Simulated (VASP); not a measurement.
Input of a VASP 6.6.1 run:

File INCAR:

```
PREC = Accurate ; ENCUT = 520
EDIFF = 1E-6 ; ISMEAR = 0
SIGMA = 0.15 ; LREAL = False
LASPH = True ; NELM = 80
ALGO = Normal ; ISIF = 2
LWAVE = False ; LCHARG = False
GGA = PE ; IVDW = 12
NBANDS = 30
```

KPOINTS

```
Automatic mesh
0
Gamma
  12 12 12
```

File POSCAR:

```
Ga3Se
1.0
    4.5642935616      0.0000000000      0.0000000000
    0.0000000000      4.5642935616      0.0000000000
    0.0000000000      0.0000000000      3.8796495274
Ga Se
3 1
Direct
    0.0000000000      0.5000000000      0.5000000000
    0.5000000000      0.0000000000      0.5000000000
    0.5000000000      0.5000000000      0.0000000000
    0.0000000000      0.0000000000      0.0000000000
```

Potentials or basis: VASP PAW PBE potentials, release 64 (Ga_d, Se).

The run is started by

```bash
$ cat potpaw_PBE.64/Ga_d/POTCAR potpaw_PBE.64/Se/POTCAR > POTCAR
$ mpirun -np 1 vasp_std > vasp.out
```

Task: Estimate the band gap on the k mesh.

Result: Zero (an odd number of electrons rules out a gap without spin polarisation).

Task: Predict the dispersion energy per atom.

Result: -0.316 eV.

Stress tensor (GPa, compression positive):
```
-0.74  0.00  0.00
 0.00 -0.74  0.00
 0.00  0.00  0.06
```

The PBE+D3(BJ) single point behind this (4 atoms in its input) needed 2 min of wall time on one MPI rank of Intel Xeon 6975P-C (Granite Rapids). The host was shared with other jobs, which can slow a run.
